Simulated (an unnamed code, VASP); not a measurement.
## AlAs in VASP and in the unnamed code

Contents of INCAR:

```
SYSTEM = AlAs
ALGO = Normal
EDIFF = 1E-6
ENCUT = 500
GGA = RP
GGA_COMPAT = .False.
ISIF = 2
ISMEAR = 0
LASPH = .True.
LCHARG = .True.
LELF = .True.
LREAL = .False.
LVHAR = .True.
LWAVE = .False.
NBANDS = 11
NELM = 120
PREC = Accurate
SIGMA = 0.05
```

The input KPOINTS:

```
k-points
0
Gamma
  8 8 8
  0 0 0
```

The input POSCAR:

```
AlAs
1.0
    0.0000000000      2.8304000000      2.8304000000
    2.8304000000      0.0000000000      2.8304000000
    2.8304000000      2.8304000000      0.0000000000
As Al
1 1
Direct
    0.7500000000      0.7500000000      0.7500000000
    0.0000000000      0.0000000000      0.0000000000
```

input.yaml

```yaml
crystal:
  lattice:
    - [0.0, 2.8304, 2.8304]
    - [2.8304, 0.0, 2.8304]
    - [2.8304, 2.8304, 0.0]
  atoms:
    - { symbol: As, position: [0.75, 0.75, 0.75] }
    - { symbol: Al, position: [0.0, 0.0, 0.0] }
kpoints:
  mp_grid: { grid: [8, 8, 8] }
scf:
  occupations: { method: gaussian, width: 0.05 }
hamiltonian:
  xc: rpbe
  pseudopotentials: { kind: all_electron, lapw: { basis_error: 0.001 } }
output:
  forces: true
  stress: true
  eigenvalues: true
```

Alike in both runs: task single point; functional RPBE; k mesh 8 × 8 × 8; occupations gaussian, width 0.05 eV; no spin polarisation.

|  | VASP | unnamed code |
| --- | --- | --- |
| version | VASP 6.6.1 | unnamed code |
| potentials or method | VASP PAW PBE potentials, release 64 (As, Al), cutoff 500 eV | all-electron LAPW, scalar-relativistic |

VASP gave:

- gap on the k mesh at the Fermi level (eV): 1.51
- least direct gap on the mesh (eV): 2.19
- pressure (GPa): 4.3

**Question.** Estimate the unnamed code's values.

**Answer.** gap on the k mesh at the Fermi level (eV): 1.52; least direct gap on the mesh (eV): 2.19; pressure (GPa): 4.2.

VASP's potentials were made for PBE, not for RPBE. The unnamed code ran all-electron here, and VASP with PAW potentials.

How long it took:

|  | VASP | unnamed code |
| --- | --- | --- |
| wall time | not given | 18 s |
| run on | 1 core | 1 thread |
| processor | AMD EPYC 7R43 (Zen 3) | Intel Xeon at 2.5 GHz (Skylake/Cascade Lake) |
| launch command | `mpirun -np 1 vasp_std > vasp.out` | `dft run input.yaml --threads 1 --pin off --max-ram 3072MiB --backend cpu --events-out ev --progress --plain --runs-dir out` |

Each time is that of a single run on a host shared with other jobs, which can slow it. A run may also have computed things that aren't shown. The unnamed code was a development build.
